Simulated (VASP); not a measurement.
Here is a VASP 6.6.1 calculation.

The input INCAR:

```
PREC = Accurate
ENCUT = 500
EDIFF = 1E-6
ISMEAR = 1
SIGMA = 0.02
LREAL = False
LASPH = True
NELM = 120
ALGO = Normal
ISIF = 2
LWAVE = False
LCHARG = False
GGA = PS
NBANDS = 11
GGA_COMPAT = False
```

Contents of KPOINTS:

```
regular mesh
0
Gamma
  8 8 8
```

POSCAR

```
Ca
1.0
    0.0000000000      2.7256774009      2.7256774009
    2.7256774009      0.0000000000      2.7256774009
    2.7256774009      2.7256774009      0.0000000000
Ca
1
Direct
    0.0000000000      0.0000000000      0.0000000000
```

Potentials or basis: VASP PAW PBE potentials, release 64 (Ca_sv).

Launch:

```bash
$ cat potpaw_PBE.64/Ca_sv/POTCAR > POTCAR
$ mpirun -np 1 vasp_std > vasp.out
```

(1) Predict the band gap on the k mesh.

(2) What does it give for the pressure?

Results:

(1) zero (band 5 reaches 2.23 eV, above the bottom of band 6 at 1.93 eV).

(2) 0.0 GPa.

Caveat: the PAW data sets were made with another functional, which shifts forces and pressure a little.

The PBEsol single point behind this took 22 s of wall time on one MPI rank of Intel Xeon 8259CL. The host was shared, so the time is rough.
